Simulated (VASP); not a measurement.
# Au in VASP: notebook, part 2 of 2

VASP 6.6.1. Earlier steps stand in the parts before.

### Step 3. Single point, PBEsol

File INCAR:

```
SYSTEM = Au
ALGO = Normal
DIPOL = 0.5 0.5 0.500
EDIFF = 1E-7
ENCUT = 520
GGA = PS
IDIPOL = 3
ISIF = 2
ISMEAR = -1
LASPH = .True.
LCHARG = .False.
LDIPOL = .True.
LREAL = .False.
LWAVE = .False.
NBANDS = 36
NELM = 80
PREC = Accurate
SIGMA = 0.1
```

File KPOINTS:

```
k-points
0
Gamma
  14 14 1
  0 0 0
```

File POSCAR:

```
Au
1.0
    2.8875034118      0.0000000000      0.0000000000
   -1.4437517059      2.5006513081      0.0000000000
    0.0000000000      0.0000000000     25.4305000000
Au
5
Direct
    0.8333333333      0.1666666667      0.3149031135
    0.1666666667      0.8333333333      0.4080598127
    0.5000000000      0.5000000000      0.5000000000
    0.8333333333      0.1666666667      0.5919401874
    0.1666666667      0.8333333333      0.6850968864
```

Potentials or basis: VASP PAW PBE potentials, release 64 (Au).

Started as:

```sh
$ cat potpaw_PBE.64/Au/POTCAR > POTCAR
$ mpirun -np 1 vasp_std > vasp.out
```

OUTCAR:

```text
SYSTEM = Au
   EDIFF = 1E-7
   ENCUT = 520
   GGA = PS
   ISIF = 2
   ISMEAR = -1
   LASPH = .True.
   LREAL = .False.
   NELM = 80
   PREC = Accurate

 ion  position               nearest neighbor table
   1  0.833  0.167  0.315-   2 2.90   2 2.90   2 2.90
   2  0.167  0.833  0.408-   3 2.87   3 2.87   3 2.87   1 2.90   1 2.90   1 2.90
   3  0.500  0.500  0.500-   2 2.87   2 2.87   2 2.87   4 2.87   4 2.87   4 2.87
   4  0.833  0.167  0.592-   3 2.87   3 2.87   3 2.87   5 2.90   5 2.90   5 2.90
   5  0.167  0.833  0.685-   4 2.90   4 2.90   4 2.90

  LATTYP: Found a hexagonal cell.
 ALAT       =     2.8875034118
 C/A-ratio  =     8.8070891609

  Lattice vectors:

 A1 = (   2.8875034118,   0.0000000000,   0.0000000000)
 A2 = (  -1.4437517059,   2.5006513081,   0.0000000000)
 A3 = (   0.0000000000,   0.0000000000,  25.4305000000)

Analysis of symmetry for initial positions (statically):
=====================================================================
 Subroutine PRICEL returns:
 Original cell was already a primitive cell.

 Routine SETGRP: Setting up the symmetry group for a
 hexagonal supercell.

 Subroutine GETGRP returns: Found 12 space group operations
 (whereof  4 operations were pure point group operations)
 out of a pool of 24 trial point group operations.

The static configuration has the point symmetry C_2h.
 The point group associated with its full space group is D_3d.

Analysis of symmetry for dynamics (positions and initial velocities):
=====================================================================
 Subroutine PRICEL returns:
 Original cell was already a primitive cell.

 Routine SETGRP: Setting up the symmetry group for a
 hexagonal supercell.

 Subroutine GETGRP returns: Found 12 space group operations
 (whereof  4 operations were pure point group operations)
 out of a pool of 24 trial point group operations.

The dynamic configuration has the point symmetry C_2h.
 The point group associated with its full space group is D_3d.

[... 129 lines left out ...]
   LHFCALC =     F    Hartree Fock is set to
   AEXX    =    0.0000 exact exchange contribution
   IVDW    =     0    specifies the selected vdW correction
   LEPSILON=     F    determine dielectric tensor
   LRPA    =     F    only Hartree local field effects (RPA)
 non-spin polarized calculation
  energy-cutoff  :      520.00
  volume of cell :      183.62
 maximum number of plane-waves:      5003
 NGX is ok and might be reduce to    24

 dipolmoment           0.000000      0.000000      0.000000 electrons x Angstroem

 number of electron      55.0000011 magnetization

 dipolmoment           0.000000      0.000000     -0.000000 electrons x Angstroem

 Free energy of the ion-electron system (eV)
  ---------------------------------------------------
  ext. energy  EPLUGINS =         0.00000000
  ---------------------------------------------------
  free energy    TOTEN  =       -18.74663772 eV

  energy without entropy =      -18.68878451  energy(sigma->0) =      -18.71771112

 E-fermi :   1.3968     XC(G=0):  -6.5995

 val. band max:        1.3342261830   @ k =   0.0714   0.0714   0.0000
 cond. band min:       1.4358363651   @ k =   0.0000   0.0000   0.0000
 fundamental gap:      0.1016101821
 Fermi energy:         1.3968266701

 k-point     1 :       0.0000    0.0000    0.0000
  band No.  band energies     occupation
      1      -8.1890      2.00000
      2      -7.2967      2.00000
      3      -6.2879      2.00000
      4      -5.7454      2.00000
      5      -5.7093      2.00000
      6      -3.2898      2.00000
[... 925 lines left out ...]
     35       7.5980      0.00000
     36       8.3618      0.00000

------------------------ aborting loop because EDIFF is reached ----------------------------------------

 vacuum level on the upper side and lower side of the slab       (xc-potential included)        -0.006        -0.006

  FORCE on cell =-STRESS in cart. coord.  units (eV):
  Direction    XX          YY          ZZ          XY          YZ          ZX
  --------------------------------------------------------------------------------------
  -------------------------------------------------------------------------------------
  Total       -2.9570681     -2.9570681     -0.1289341     -0.0000000      0.0000000     -0.0000000
  in kB      -25.8012871    -25.8012871     -1.1249877     -0.0000000      0.0000000     -0.0000000
  external PRESSURE =     -17.5758539 kB  Pullay stress =       0.0000000 kB

 VOLUME and BASIS-vectors are now :
 -----------------------------------------------------------------------------
  energy-cutoff  :      520.00
  volume of cell :      183.62
      direct lattice vectors                 reciprocal lattice vectors
     2.887503412  0.000000000  0.000000000     0.346319937  0.199947909  0.000000000
    -1.443751706  2.500651308  0.000000000     0.000000000  0.399895818  0.000000000
     0.000000000  0.000000000 25.430500000     0.000000000  0.000000000  0.039322860

 POSITION                                       TOTAL-FORCE (eV/Angst)
 -----------------------------------------------------------------------------------
      2.16563      0.41678      8.00814        -0.000000      0.000000      0.007893
     -0.72188      2.08388     10.37717        -0.000000     -0.000000     -0.002097
      0.72188      1.25033     12.71525        -0.000000      0.000000      0.000000
      2.16563      0.41678     15.05333        -0.000000      0.000000      0.002097
     -0.72188      2.08388     17.42236         0.000000     -0.000000     -0.007893
 -----------------------------------------------------------------------------------
    total drift:                               -0.000000      0.000000     -0.000000

  FREE ENERGIE OF THE ION-ELECTRON SYSTEM (eV)
  ---------------------------------------------------
  free  energy   TOTEN  =       -18.7466377188 eV

  energy  without entropy=      -18.6887845131  energy(sigma->0) =      -18.71771112

 vacuum level on the upper side and lower side of the slab         6.709         6.709
```

stdout:

```text
POSCAR found type information on POSCAR Au
 POSCAR found :  1 types and       5 ions
 scaLAPACK will be used
 -----------------------------------------------------------------------------
|                                                                             |
|                                                                             |
|     You enforced a specific xc type in the INCAR file but a different       |
|     I HOPE YOU KNOW WHAT YOU ARE DOING!                                     |
|                                                                             |
 -----------------------------------------------------------------------------

 LDA part: xc-table for (Slater+PW92), standard interpolation
 POSCAR, INCAR and KPOINTS ok, starting setup
 FFT: planning ... GRIDC
 FFT: planning ... GRID_SOFT
 FFT: planning ... GRID
 WAVECAR not read
 entering main loop
```

Run time: 3.1 min. Hardware: 1 thread of Intel Xeon Platinum 8259CL at 2.50GHz (Skylake/Cascade Lake), shared host; peak memory 0.37 GiB.

What came out:

| Property | Result |
| --- | --- |
| Free energy | -18.7466 eV |
| Largest force | 0.008 eV/Å |
| Band gap on the k mesh | zero (an odd number of electrons rules out a gap without spin polarisation) |

Forces in eV/Å, atoms in the order of the input:
```
Au   0.000  0.000  0.008
Au   0.000  0.000 -0.002
Au   0.000  0.000  0.000
Au   0.000  0.000  0.002
Au   0.000  0.000 -0.008
```

Caveat: the PAW data sets were made with another functional, which shifts forces and pressure a little; spin-orbit coupling is left out, which moves the levels of the heavy elements.

The gap in the log of VASP goes by the Fermi energy; the results here count the filled bands.